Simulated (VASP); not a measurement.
Wanted: the native input for a VASP 6.6.1 run.

```
Task                   : single point
Functional             : PBE
Potentials or basis    : VASP PAW PBE potentials, release 64 (B, C)
Cutoff                 : 520 eV
k mesh                 : 6 × 6 × 4
Occupations            : gaussian, width 0.1 eV
Spin                   : no spin polarisation
Dipole correction      : no
Further INCAR settings : ALGO = Normal; EDIFF = 1e-06; NBANDS = 16
```

The structure of B3C2 lies in POSCAR:

```
B3C2
1.0
    2.6898839144      0.0000000000      0.0000000000
   -1.3449419572      2.3295078031      0.0000000000
    0.0000000000      0.0000000000      7.0514269409
B C
3 2
Direct
    0.0000000000      0.0000000000      0.0000000000
    0.3333333333      0.6666666667      0.7818014890
    0.6666666667      0.3333333333      0.2181985110
    0.3333333333      0.6666666667      0.2111126276
    0.6666666667      0.3333333333      0.7888873724
```

The input as run:

INCAR

```
SYSTEM = B3C2
PREC     = Accurate       ! precision mode
ENCUT    = 520            ! plane-wave cutoff, eV
EDIFF    = 1E-6           ! SCF threshold, eV
ISMEAR   = 0              ! smearing method
SIGMA    = 0.1            ! smearing width, eV
LREAL    = .FALSE.        ! projectors in reciprocal space
LASPH    = .TRUE.         ! aspherical terms in the spheres
NELM     = 100            ! most SCF steps
ALGO     = Normal         ! electronic algorithm
ISIF     = 2              ! what is computed and relaxed
LWAVE    = .FALSE.        ! write WAVECAR
LCHARG   = .FALSE.        ! write CHGCAR
GGA      = PE             ! functional
NBANDS   = 16             ! bands
```

KPOINTS

```
regular mesh
0
G
  6 6 4
  0 0 0
```

Potentials or basis: VASP PAW PBE potentials, release 64 (B, C).

Launch:

```bash
$ cat potpaw_PBE.64/B/POTCAR potpaw_PBE.64/C/POTCAR > POTCAR
$ mpirun -np 1 vasp_std > vasp.out
```

It gave:

The pressure is 0.2 GPa, the largest force is 0.005 eV/Å and the band gap on the k mesh is zero (an odd number of electrons rules out a gap without spin polarisation).

Caveat: the k points lie up to 0.45 Å⁻¹ apart, too coarse for converged energies and pressures of a metal; this functional lacks dispersion, which binds layers or chains, so the pressure and a relaxed spacing across them are unreliable; an odd number of electrons without spin polarisation forces a metal; a magnetic or distorted state may lie lower.

Run time: 10 s on 1 thread of Intel Xeon 8481C, on a shared host, peak memory 0.15 GiB.
